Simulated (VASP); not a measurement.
A run of VASP 6.6.1 is set up as follows.

Contents of POSCAR:

```
LaCd3Co2
1.0
    2.8263823699      4.8954378663      0.0000000000
   -2.8263823699      4.8954378663      0.0000000000
    0.0000000000      0.0000000000      4.2380624951
Co La Cd
2 1 3
Direct
    0.3333333333      0.3333333333      0.0000000000
    0.6666666667      0.6666666667      0.0000000000
    0.0000000000      0.0000000000      0.0000000000
    0.5000000000      0.5000000000      0.5000000000
    0.5000000000      0.0000000000      0.5000000000
    0.0000000000      0.5000000000      0.5000000000
```

INCAR.step1

```
PREC = Accurate
ENCUT = 520
ISMEAR = 1
SIGMA = 0.005
LREAL = F
LASPH = T
NELM = 100
NBANDS = 42
GGA = PE
ALGO = Normal
EDIFF = 1E-4
LWAVE = T
LCHARG = F
```

The input INCAR.step2:

```
PREC = Accurate
ENCUT = 520
EDIFF = 1E-6
ISMEAR = 1
SIGMA = 0.005
LREAL = F
LASPH = T
NELM = 100
ALGO = Normal
ISIF = 2
LWAVE = F
LCHARG = F
METAGGA = R2SCAN
LMIXTAU = T
NBANDS = 42
ISTART = 1
```

File KPOINTS:

```
regular mesh
0
Gamma
  4 4 4
```

Potentials or basis: VASP PAW PBE potentials, release 64 (Co, La, Cd).

Launch:

```console
$ cat potpaw_PBE.64/Co/POTCAR potpaw_PBE.64/La/POTCAR potpaw_PBE.64/Cd/POTCAR > POTCAR
$ cp INCAR.step1 INCAR
$ mpirun -np 1 vasp_std > vasp.out
$ cp INCAR.step2 INCAR
$ mpirun -np 1 vasp_std > vasp.out
```

Question: What does it give for the pressure?

Answer: 0.7 GPa.

Question: What does it give for the band gap on the k mesh?

Answer: Zero (an odd number of electrons rules out a gap without spin polarisation).

Stress tensor (GPa, compression positive):
```
0.61 0.00 0.00
0.00 0.61 0.00
0.00 0.00 0.80
```

Caveat: the k points lie up to 0.37 Å⁻¹ apart, too coarse for converged energies and pressures of a metal; the PAW data sets were made with another functional, which shifts forces and pressure a little; spin-orbit coupling is left out, which moves the levels of the heavy elements; the run has no spin polarisation. Spin polarisation is off, so any magnetic state and its effect on volume and gap are missing.

Run time: the r2SCAN single point behind this (6 atoms in its input) took 3.9 min of wall time on one MPI rank of Intel Xeon Platinum 8488C (Sapphire Rapids). The host was shared with other jobs, which can slow a run.
